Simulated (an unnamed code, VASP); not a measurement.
# Two plane-wave programs on Si

```
Si
1.0
     2.63700    0.00000    0.08241
    -1.31850    2.28371   -0.04120
     0.14091    0.00000    4.50899
Si
2
Direct
  0.33333 0.66667 0.25000
  0.66667 0.33333 0.75000
```

Change from the starting cell: strain +0.0625 x Voigt [0, 0, 0, 0, 1, 0], atoms carried along.

Alike in both runs: task single point; functional PBE; dispersion D3(BJ); k mesh 24 × 24 × 14; occupations gaussian, width 0.15 eV; no spin polarisation.

```csv
,VASP,unnamed code
version,VASP 6.6.1,unnamed code
potentials or method,"VASP PAW PBE potentials, release 64 (Si)","scalar-relativistic, plane waves, PAW"
plane-wave cutoff (eV),520,420
valence electrons in the cell,8,8
```

|  | VASP | unnamed code | unnamed code less VASP |
| --- | --- | --- | --- |
| gap on the k mesh at the Fermi level (eV) | none | none | - |
| pressure (GPa) | 0.3 | 0.3 | +0.05 |
| traceless stress, the component that is largest in VASP (GPa) | -1.56 | -1.56 | -0.004 |
| rms of the force components (eV/Å) | 0.011 | 0.011 | -0.0001 |

Atom by atom the forces differ by 0.000 eV/Å (rms over components). A gap of «none» marks a metal or a gap that the smearing closes.

Time and hardware:

|  | VASP | unnamed code |
| --- | --- | --- |
| wall time | not given | 23 s |
| run on | 1 core | 1 thread |
| processor | AMD EPYC 9R45 (Zen 5) | Intel Xeon at 2.7 GHz |
| launch command | `mpirun -np 1 vasp_std > vasp.out` | `dft run input.yaml --threads 1 --pin off --max-ram 2560MiB --backend cpu --events-out ev --progress --plain --runs-dir out` |

Each time is that of a single run on a host shared with other jobs, which can slow it. A run may also have computed things that aren't shown. The unnamed code was a development build.
